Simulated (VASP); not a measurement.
# Re (P6_3/mmc) in VASP: a series of runs

Re is run at these levels: PBEsol; tasks: relaxation of shape and atoms at fixed volume, relaxation of cell and atoms.

Program: VASP 6.6.1. These are calculated values, not measurements. Logs are shortened: lines on timing, memory, paths and dates and some standing lists are left out, and cuts for length are marked.

### Step 1. The cell of the first run

It takes space group P6_3/mmc (No. 194, hexagonal). Conventional cell: a = 2.723 Å, b = 2.723 Å, c = 4.398 Å, α = 90.00°, β = 90.00°, γ = 120.00°. Within 3.6 Å of Re (site symmetry -6m2) lie 12 Re at 2.70 to 2.72 Å.

### Step 2. Relaxation of shape and atoms at fixed volume, PBEsol (14.12 Å³/atom)

INCAR reads:

```
SYSTEM = Re
PREC = Accurate ; ENCUT = 600
EDIFF = 1E-6 ; ISMEAR = 0
SIGMA = 0.1 ; LREAL = .FALSE.
LASPH = .TRUE. ; NELM = 60
ALGO = Fast ; ISIF = 4
LWAVE = .FALSE. ; LCHARG = .FALSE.
GGA = PS ; IBRION = 2
NSW = 50 ; EDIFFG = -0.01
```

KPOINTS reads:

```
regular mesh
0
G
  18 18 10
  0 0 0
```

POSCAR reads:

```
Re
1.0
    2.7225826358      0.0000000000      0.0000000000
   -1.3612913179      2.3578257265      0.0000000000
    0.0000000000      0.0000000000      4.3983178954
Re
2
Direct
    0.3333333333      0.6666666667      0.2500000000
    0.6666666667      0.3333333333      0.7500000000
```

Potentials or basis: VASP PAW PBE potentials, release 64 (Re).

Launch:

```console
cat potpaw_PBE.64/Re/POTCAR > POTCAR
mpirun -np 1 vasp_std > vasp.out
```

OUTCAR:

```text
SYSTEM = Re
   PREC = Accurate
   ENCUT = 600
   EDIFF = 1E-6
   ISMEAR = 0
   LREAL = .FALSE.
   LASPH = .TRUE.
   NELM = 60
   ISIF = 4
   GGA = PS
   IBRION = 2
   NSW = 50
   EDIFFG = -0.01

 ion  position               nearest neighbor table
   1  0.333  0.667  0.250-   2 2.70   2 2.70   2 2.70   2 2.70   2 2.70   2 2.70
   2  0.667  0.333  0.750-   1 2.70   1 2.70   1 2.70   1 2.70   1 2.70   1 2.70

  LATTYP: Found a hexagonal cell.
 ALAT       =     2.7225826358
 C/A-ratio  =     1.6154947283

  Lattice vectors:

 A1 = (   2.7225826358,   0.0000000000,   0.0000000000)
 A2 = (  -1.3612913179,   2.3578257265,   0.0000000000)
 A3 = (   0.0000000000,   0.0000000000,   4.3983178954)

Analysis of symmetry for initial positions (statically):
=====================================================================
 Subroutine PRICEL returns:
 Original cell was already a primitive cell.

 Routine SETGRP: Setting up the symmetry group for a
 hexagonal supercell.

 Subroutine GETGRP returns: Found 24 space group operations
 (whereof 12 operations were pure point group operations)
 out of a pool of 24 trial point group operations.

The static configuration has the point symmetry D_3d.
 The point group associated with its full space group is D_6h.

Analysis of symmetry for dynamics (positions and initial velocities):
=====================================================================
 Subroutine PRICEL returns:
 Original cell was already a primitive cell.

 Routine SETGRP: Setting up the symmetry group for a
 hexagonal supercell.

 Subroutine GETGRP returns: Found 24 space group operations
 (whereof 12 operations were pure point group operations)
 out of a pool of 24 trial point group operations.

The dynamic configuration has the point symmetry D_3d.
 The point group associated with its full space group is D_6h.

 Subroutine INISYM returns: Found 24 space group operations
 (whereof 12 operations are pure point group operations),
 and found     1 'primitive' translations

----------------------------------------------------------------------------------------

                                     Primitive cell

  volume of cell :      28.2345

  direct lattice vectors                    reciprocal lattice vectors
     2.722582636  0.000000000  0.000000000     0.367298310  0.212059778  0.000000000
    -1.361291318  2.357825727  0.000000000     0.000000000  0.424119556  0.000000000
     0.000000000  0.000000000  4.398317895     0.000000000  0.000000000  0.227359646

  length of vectors
     2.722582636  2.722582636  4.398317895     0.424119556  0.424119556  0.227359646

  position of ions in fractional coordinates (direct lattice)
     0.333333333  0.666666667  0.250000000
     0.666666667  0.333333333  0.750000000

  ion indices of the primitive-cell ions
   primitive index   ion index
                 1           1
                 2           2

----------------------------------------------------------------------------------------

 KPOINTS: regular mesh

Automatic generation of k-mesh.
 Grid dimensions read from file:
 generate k-points for:   18   18   10

 Generating k-lattice:

  Cartesian coordinates                     Fractional coordinates (reciprocal lattice)
     0.020405462  0.011781099  0.000000000     0.055555556 -0.000000000  0.000000000
     0.000000000  0.023562198  0.000000000     0.000000000  0.055555556  0.000000000
     0.000000000  0.000000000  0.022735965     0.000000000  0.000000000  0.100000000

  Length of vectors
     0.023562198  0.023562198  0.022735965

  Shift w.r.t. Gamma in fractional coordinates (k-lattice)
     0.000000000  0.000000000  0.000000000

 Subroutine IBZKPT returns following result:
 ===========================================

 Found    222 irreducible k-points:

 Following reciprocal coordinates:
            Coordinates               Weight
  0.000000  0.000000  0.000000      1.000000
  0.055556  0.000000  0.000000      6.000000
  0.111111  0.000000  0.000000      6.000000
  0.166667  0.000000  0.000000      6.000000
  0.222222  0.000000  0.000000      6.000000
  0.277778  0.000000  0.000000      6.000000
[... 16 lines left out ...]
  0.333333  0.111111  0.000000     12.000000
  0.388889  0.111111  0.000000     12.000000
 [... further k-points ...]
   k-points           NKPTS =    222   k-points in BZ     NKDIM =    222   number of bands    NBANDS=     11
   number of dos      NEDOS =    301   number of ions     NIONS =      2
   total plane-waves  NPLWV =  20736
   dimension x,y,z NGX =    24 NGY =   24 NGZ =   36
   dimension x,y,z NGXF=    48 NGYF=   48 NGZF=   72
   ions per type =               2
   NGX,Y,Z   is equivalent  to a cutoff of  14.65, 14.65, 13.61 a.u.
   NGXF,Y,Z  is equivalent  to a cutoff of  29.31, 29.31, 27.21 a.u.
 SYSTEM =  Re
   PREC   = accura    normal or accurate (medium, high low for compatibility)
   ISTART =      0    job   : 0-new  1-cont  2-samecut
   ICHARG =      2    charge: 1-file 2-atom 10-const
   ISPIN  =      1    spin polarized calculation?
   LNONCOLLINEAR =      F non collinear calculations
   LSORBIT =      F    spin-orbit coupling
   LASPH  =      T    aspherical Exc in radial PAW
   ENCUT  =  600.0 eV  44.10 Ry    6.64 a.u.   5.44  5.44  8.78*2*pi/ulx,y,z
   NELM   =     60;   NELMIN=  2; NELMDL= -5     # of ELM steps
   EDIFF  = 0.1E-05   stopping-criterion for ELM
   LREAL  =      F    real-space projection
   EDIFFG = -.1E-01   stopping-criterion for IOM
   NSW    =     50    number of steps for IOM
   IBRION =      2    ionic relax: 0-MD 1-quasi-New 2-CG
   NFREE  =      1    steps in history (QN), initial steepest desc. (CG)
   ISIF   =      4    stress and relaxation
   ISYM   =      2    0-nonsym 1-usesym 2-fastsym
   POTIM  = 0.5000    time-step for ionic-motion
   TEBEG  =    0.0;   TEEND  =   0.0 temperature during run
   PSTRESS=    0.0 pullay stress
   NELECT =      14.0000    total number of electrons
   NUPDOWN=      -1.0000    fix difference up-down
   EMIN   =  10.00;   EMAX   =-10.00  energy-range for DOS
   EFERMI =   0.00;   METHOD = LEGACY
   ISMEAR =     0;   SIGMA  =   0.10  broadening in eV -4-tet -1-fermi 0-gaus
   EFERMI_NEDOS =   21; number of points for ismear=-14 and -15
   IALGO  =     68    algorithm
   IMIX   =      4    mixing-type and parameters
     AMIX     =   0.40;   BMIX     =  1.00
     AMIX_MAG =   1.60;   BMIX_MAG =  1.00
  volume/ion in A,a.u.               =      14.12        95.27
  Fermi-wavevector in a.u.,A,eV,Ry     =   1.295759  2.448630 22.844080  1.678993
  Thomas-Fermi vector in A             =   2.427259
   LORBIT       =      0    0 simple, 1 ext, 2 COOP (PROOUT), +10 PAW based schemes
   GGA     = PS    functional components
   LHFCALC =     F    Hartree Fock is set to
   AEXX    =    0.0000 exact exchange contribution
   IVDW    =     0    specifies the selected vdW correction
   LEPSILON=     F    determine dielectric tensor
   LRPA    =     F    only Hartree local field effects (RPA)
 conjugate gradient relaxation of ions
 non-spin polarized calculation
 RMM-DIIS sequential band-by-band and
 Gauss-broadening in eV      SIGMA  =   0.10
  energy-cutoff  :      600.00
  volume of cell :       28.23
 maximum number of plane-waves:       972
 NGX is ok and might be reduce to    24

 number of electron      14.0000001 magnetization

 Free energy of the ion-electron system (eV)
  ---------------------------------------------------
  ext. energy  EPLUGINS =         0.00000000
  ---------------------------------------------------
  free energy    TOTEN  =       -26.70653290 eV

  energy without entropy =      -26.69870886  energy(sigma->0) =      -26.70262088

 E-fermi :   8.2239     XC(G=0): -14.0465

 val. band max:        8.2187960105   @ k =   0.3889   0.2222   0.3000
 cond. band min:       8.2299998175   @ k =   0.1667   0.1111   0.0000
 fundamental gap:      0.0112038070
 Fermi energy:         8.2238614408

 k-point     1 :       0.0000    0.0000    0.0000
  band No.  band energies     occupation
      1      -1.9476      2.00000
      2       1.2834      2.00000
      3       6.5388      2.00000
      4       6.5388      2.00000
      5       6.5401      2.00000
      6       7.4356      2.00000
      7       7.4356      2.00000
      8       8.4288      0.00376
      9       8.4288      0.00376
     10       8.9420      0.00000
     11      11.8046      0.00000

 k-point     2 :       0.0556    0.0000    0.0000
  band No.  band energies     occupation
      1      -1.8141      2.00000
      2       1.4099      2.00000
      3       6.1496      2.00000
      4       6.6620      2.00000
      5       6.8831      2.00000
      6       7.3371      2.00000
      7       7.5524      2.00000
      8       8.1661      1.58624
      9       8.3216      0.16678
     10       8.6019      0.00000
     11      11.8833      0.00000

 k-point     3 :       0.1111    0.0000    0.0000
  band No.  band energies     occupation
      1      -1.4256      2.00000
      2       1.7644      2.00000
      3       5.6952      2.00000
      4       7.0144      2.00000
      5       7.0273      2.00000
      6       7.2083      2.00000
      7       7.3174      2.00000
      8       7.8978      2.00000
      9       8.0410      1.99031
     10       8.3035      0.26013
     11      12.1236      0.00000
[... 267 lines left out ...]
 k-point    23 :       0.3333    0.1111    0.0000
  band No.  band energies     occupation
      1       2.2231      2.00000
      2       2.6348      2.00000
      3       3.0749      2.00000
      4       5.4278      2.00000
      5       6.0364      2.00000
      6       7.0285      2.00000
      7       7.2228      2.00000
      8      10.6455      0.00000
      9      11.7666      0.00000
     10      12.5811      0.00000
     11      13.2261      0.00000

 k-point    24 :       0.3889    0.1111    0.0000
  band No.  band energies     occupation
      1       2.3657      2.00000
      2       2.5127      2.00000
      3       2.7877      2.00000
      4       5.8895      2.00000
      5       6.0067      2.00000
      6       6.7885      2.00000
      7       7.5802      2.00000
      8      11.6454      0.00000
      9      12.2918      0.00000
     10      12.5989      0.00000
     11      14.2542      0.00000

 [... further k-points ...]

------------------------ aborting loop because EDIFF is reached ----------------------------------------

  FORCE on cell =-STRESS in cart. coord.  units (eV):
  Direction    XX          YY          ZZ          XY          YZ          ZX
  --------------------------------------------------------------------------------------
  -------------------------------------------------------------------------------------
  Total        2.3318309      2.3318309      2.3202963      0.0000000      0.0000000      0.0000000
  in kB      132.3208414    132.3208414    131.6663014      0.0000000      0.0000000      0.0000000
  external PRESSURE =     132.1026614 kB  Pullay stress =       0.0000000 kB

 VOLUME and BASIS-vectors are now :
 -----------------------------------------------------------------------------
  energy-cutoff  :      600.00
  volume of cell :       28.23
      direct lattice vectors                 reciprocal lattice vectors
     2.722582636  0.000000000  0.000000000     0.367298310  0.212059778  0.000000000
    -1.361291318  2.357825727  0.000000000     0.000000000  0.424119556  0.000000000
     0.000000000  0.000000000  4.398317895     0.000000000  0.000000000  0.227359646

 POSITION                                       TOTAL-FORCE (eV/Angst)
 -----------------------------------------------------------------------------------
     -0.00000      1.57188      1.09958         0.000000     -0.000000      0.000000
      1.36129      0.78594      3.29874        -0.000000      0.000000      0.000000
 -----------------------------------------------------------------------------------
    total drift:                               -0.000000      0.000000     -0.000000

  FREE ENERGIE OF THE ION-ELECTRON SYSTEM (eV)
  ---------------------------------------------------
  free  energy   TOTEN  =       -26.7065329024 eV

  energy  without entropy=      -26.6987088639  energy(sigma->0) =      -26.70262088

 reached required accuracy - stopping structural energy minimisation
```

Run time: 34 s. Hardware: 1 thread of Intel Xeon 6975P-C (Granite Rapids), shared host; peak memory 0.21 GiB.

What came out:

| Property | Result |
| --- | --- |
| Free energy | -26.7065 eV |
| Pressure after relaxing | 13.2 GPa |
| Band gap on the k mesh | zero (bands 7 and 8 overlap by 3.42 eV) |

Final structure:
```
Re
1.0
     2.72258    0.00000    0.00000
    -1.36129    2.35783    0.00000
     0.00000    0.00000    4.39832
Re
2
Direct
  0.33333 0.66667 0.25000
  0.66667 0.33333 0.75000
```

Levels at points of the mesh, in eV from the Fermi level:
| k point | band 4 | band 5 | band 6 | band 7 | band 8 | band 9 | band 10 | band 11 |
| --- | --- | --- | --- | --- | --- | --- | --- | --- |
| (0.00, 0.00, 0.00) | -1.69 | -1.68 | -0.79 | -0.79 | 0.20 | 0.20 | 0.72 | 3.58 |
| (0.50, 0.00, 0.00) | -2.06 | -1.74 | -1.43 | -0.61 | 4.25 | 4.71 | 4.83 | 6.65 |
| (0.00, 0.00, 0.50) | -2.50 | -1.82 | -1.82 | -1.82 | -1.82 | 2.73 | 2.73 | 2.73 |
| (0.50, 0.00, 0.50) | -4.34 | 0.42 | 0.42 | 1.03 | 1.05 | 4.59 | 4.66 | 5.11 |

Caveat: the PAW data sets were made with another functional, which shifts forces and pressure a little; spin-orbit coupling is left out, which moves the levels of the heavy elements.

### Step 3. Relaxation of cell and atoms, PBEsol

This run uses another cell than the first one, of 14.71 Å³/atom.

INCAR reads:

```
ALGO = Fast
EDIFF = 1E-7
EDIFFG = -0.002
ENCUT = 600
GGA = PS
IBRION = 2
ISIF = 3
ISMEAR = 0
LASPH = T
LCHARG = F
LREAL = F
LWAVE = F
NELM = 100
NSW = 100
PREC = Accurate
SIGMA = 0.1
```

KPOINTS reads:

```
k-points
0
Gamma
  18 18 10
```

POSCAR reads:

```
Re
1.0
    2.7608000000      0.0000000000      0.0000000000
   -1.3804000000      2.3909229348      0.0000000000
    0.0000000000      0.0000000000      4.4582000000
Re
2
Direct
    0.3333333333      0.6666666667      0.2500000000
    0.6666666667      0.3333333333      0.7500000000
```

Potentials or basis: VASP PAW PBE potentials, release 64 (Re).

Launch:

```console
cat potpaw_PBE.64/Re/POTCAR > POTCAR
mpirun -np 1 vasp_std > vasp.out
```

OUTCAR:

```text
EDIFF = 1E-7
   EDIFFG = -0.002
   ENCUT = 600
   GGA = PS
   IBRION = 2
   ISIF = 3
   ISMEAR = 0
   LASPH = T
   LREAL = F
   NELM = 100
   NSW = 100
   PREC = Accurate

 ion  position               nearest neighbor table
   1  0.333  0.667  0.250-   2 2.74   2 2.74   2 2.74   2 2.74   2 2.74   2 2.74
   2  0.667  0.333  0.750-   1 2.74   1 2.74   1 2.74   1 2.74   1 2.74   1 2.74

  LATTYP: Found a hexagonal cell.
 ALAT       =     2.7608000000
 C/A-ratio  =     1.6148217908

  Lattice vectors:

 A1 = (   2.7608000000,   0.0000000000,   0.0000000000)
 A2 = (  -1.3804000000,   2.3909229348,   0.0000000000)
 A3 = (   0.0000000000,   0.0000000000,   4.4582000000)

Analysis of symmetry for initial positions (statically):
=====================================================================
[... 486 lines left out ...]
      3       6.2347      2.00000
      4       6.2347      2.00000
      5       6.2358      2.00000
      6       7.0884      2.00000
      7       7.0884      2.00000
      8       8.0358      0.00378
      9       8.0358      0.00378
     10       8.4821      0.00000
     11      11.2676      0.00000
[... 309 lines left out ...]
 k-point    24 :       0.3889    0.1111    0.0000
  band No.  band energies     occupation
      1       2.1864      2.00000
      2       2.3157      2.00000
      3       2.6303      2.00000
      4       5.5355      2.00000
      5       5.7209      2.00000
      6       6.4494      2.00000
      7       7.2116      2.00000
      8      11.1059      0.00000
      9      11.7164      0.00000
     10      12.0120      0.00000
     11      13.5836      0.00000

 [... further k-points ...]

------------------------ aborting loop because EDIFF is reached ----------------------------------------

  FORCE on cell =-STRESS in cart. coord.  units (eV):
  Direction    XX          YY          ZZ          XY          YZ          ZX
  --------------------------------------------------------------------------------------
  -------------------------------------------------------------------------------------
  Total       -0.0006610     -0.0006610     -0.0019464      0.0000000      0.0000000      0.0000000
  in kB       -0.0363710     -0.0363710     -0.1070946      0.0000000      0.0000000      0.0000000
  external PRESSURE =      -0.0599455 kB  Pullay stress =       0.0000000 kB
[... 17 lines left out ...]
  FREE ENERGIE OF THE ION-ELECTRON SYSTEM (eV)
  ---------------------------------------------------
  free  energy   TOTEN  =       -26.7421841061 eV

  energy  without entropy=      -26.7340329845  energy(sigma->0) =      -26.73810855

 reached required accuracy - stopping structural energy minimisation
```

OSZICAR:

```text
N       E                     dE             d eps       ncg     rms          rms(c)
DAV:   1     0.348449997901E+02    0.34845E+02   -0.74682E+03  8568   0.173E+03
[... 74 lines left out ...]
RMM:   2    -0.267421842552E+02    0.47396E-06   -0.81249E-08  2820   0.104E-02    0.236E-03
RMM:   3    -0.267421841183E+02    0.13693E-06   -0.87938E-08  2845   0.128E-02    0.394E-03
RMM:   4    -0.267421840694E+02    0.48921E-07   -0.46554E-08  2931   0.225E-02
   8 F= -.26742184E+02 E0= -.26738110E+02  d E =-.342421E-06
       N       E                     dE             d eps       ncg     rms          rms(c)
DAV:   1    -0.267421841800E+02   -0.61728E-07   -0.81184E-06  8004   0.120E-01    0.289E-03
RMM:   2    -0.267421841061E+02    0.73896E-07   -0.21274E-08  2730   0.400E-03
   9 F= -.26742184E+02 E0= -.26738109E+02  d E =-.379174E-06
```

It took 2.4 min on 1 thread of Intel Xeon 6975P-C (Granite Rapids), shared host; peak memory 0.23 GiB.

What came out:

* Free energy: -26.7422 eV
* Relaxed volume: 14.56 Å³/atom
* Relaxed cell: a = 2.751 Å, b = 2.751 Å, c = 4.443 Å, α = 90.00°, β = 90.00°, γ = 120.00°
* Space group after relaxing (to 0.1 Å): P6_3/mmc (No. 194)
* Energy gained by relaxing: 2.0 meV/atom
* Ionic steps: 9
* Pressure after relaxing: 0.0 GPa
* Band gap on the k mesh: zero (bands 7 and 8 overlap by 3.23 eV)

Step by step:
```csv
step,energy change (eV),largest force (eV/Å),pressure (GPa),volume (Å³)
1,0.0000,0.0000,-4.14,29.43
2,0.0721,0.0000,19.90,27.84
3,-0.0041,0.0000,-0.10,29.12
4,-0.0041,0.0000,0.03,29.12
5,-0.0041,0.0000,-0.14,29.13
6,-0.0041,0.0000,-0.02,29.12
7,-0.0041,0.0000,0.00,29.12
8,-0.0041,0.0000,0.01,29.12
9,-0.0041,0.0000,-0.01,29.12
```

Final structure:
```
Re
1.0
     2.75096    0.00000    0.00000
    -1.37548    2.38240    0.00000
     0.00000    0.00000    4.44299
Re
2
Direct
  0.33333 0.66667 0.25000
  0.66667 0.33333 0.75000
```

Levels at points of the mesh, in eV from the Fermi level:
```tsv
k point	band 4	band 5	band 6	band 7	band 8	band 9	band 10	band 11
(0.00, 0.00, 0.00)	-1.60	-1.60	-0.74	-0.74	0.20	0.20	0.65	3.44
(0.50, 0.00, 0.00)	-1.96	-1.73	-1.38	-0.59	4.06	4.47	4.60	6.18
(0.00, 0.00, 0.50)	-2.40	-1.73	-1.73	-1.73	-1.73	2.61	2.61	2.61
(0.50, 0.00, 0.50)	-4.14	0.41	0.41	0.96	0.96	4.38	4.38	4.88
```

Caveat: the PAW data sets were made with another functional, which shifts forces and pressure a little; spin-orbit coupling is left out, which moves the levels of the heavy elements.

(Continued in part 2 of 2.)
